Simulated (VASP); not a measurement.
Crystal: Al5As.

```xyz
6
Lattice="5.5138 0.0000 0.0000 -2.7569 4.7751 0.0000 0.0000 0.0000 3.7955" Properties=species:S:1:pos:R:3 pbc="T T T"
Al    4.4222    0.0000    1.8978
Al   -2.2111    3.8297    1.8978
Al    0.5458    0.9453    1.8978
Al    0.0000    3.1834    1.8978
Al    2.7569    1.5917    1.8978
As    0.0000    0.0000    0.0000
```

The cell was generated, and may not be a known phase.

```yaml
Program: VASP 6.6.1
Task: relaxation of cell and atoms
Functional: PBE
Potentials_or_basis: VASP PAW PBE potentials, release 64 (Al, As)
Cutoff: 500 eV
k_mesh: 4 × 4 × 4
Occupations: gaussian, width 0.2 eV
Spin: no spin polarisation
```

At the start: pressure 73.6 GPa; volume 16.66 Å³/atom.

**Question.** Where does the relaxation end?

**Answer.** Over 28 steps the energy falls by 2691.9 meV/atom and the volume is 23.10 Å³/atom (+38.7 %); space group P-62m (No. 189, to 0.1 Å) before and after.

The path:
```tsv
step	energy change (eV)	largest force (eV/Å)	pressure (GPa)	volume (Å³)
1	0.0000	18.2392	73.64	99.93
2	-9.9166	1.0127	-3.16	254.65
3	-10.3549	1.2655	-2.89	240.86
4	-10.7583	1.5228	-2.58	228.79
5	-12.6421	3.1546	5.89	155.81
6	-14.2257	0.7671	-4.40	180.44
7	-14.2254	0.8399	-4.10	179.11
8	-14.7871	0.4399	-2.91	165.15
9	-15.0861	0.1803	-0.41	152.22
10	-15.1023	0.4509	0.74	148.18
11	-15.1027	0.3833	0.45	149.13
12	-15.1666	0.4105	0.14	148.87
13	-15.2201	0.4844	-0.21	148.23
14	-15.2416	0.7628	-0.40	147.87
15	-15.3778	1.4177	-0.95	146.98
16	-15.7223	1.4768	-0.72	144.55
17	-15.7242	1.4220	-0.14	143.38
18	-15.7366	1.4561	-0.50	143.97
19	-15.7664	1.3571	-0.43	143.72
20	-15.7897	1.1639	-0.21	143.21
21	-15.8392	1.0812	-0.35	143.07
22	-15.9658	0.8319	-0.70	142.65
23	-16.1191	0.3282	-0.99	141.77
24	-15.9800	0.7300	0.02	139.84
25	-16.1420	0.0672	-0.89	141.27
26	-16.1421	0.0441	-0.87	141.23
27	-16.1488	0.0195	-0.44	139.93
28	-16.1514	0.0074	0.03	138.60
```

Final structure:
```yaml
crystal:
  lattice:
    - [7.46216, 0.00000, 0.00000]
    - [-3.73108, 6.46242, 0.00000]
    - [0.00000, 0.00000, 2.87421]
  atoms:
    - { symbol: Al, position: [0.70003, 0.00000, 0.50000] }
    - { symbol: Al, position: [0.00000, 0.70003, 0.50000] }
    - { symbol: Al, position: [0.29997, 0.29997, 0.50000] }
    - { symbol: Al, position: [0.33333, 0.66667, 0.50000] }
    - { symbol: Al, position: [0.66667, 0.33333, 0.50000] }
    - { symbol: As, position: [0.00000, 0.00000, 0.00000] }
```

Caveat: the k points lie up to 0.55 Å⁻¹ apart in the final cell, too coarse for converged energies and pressures of a metal; the volume moved by over 15 % at a fixed basis, so the end points are rough.

Cost: the PBE cell relaxation behind this (6 atoms in its input) needed 4.4 min on one MPI rank of Intel Xeon 8481C. The command was `mpirun -np 1 vasp_std > vasp.out`. The host was shared with other jobs.
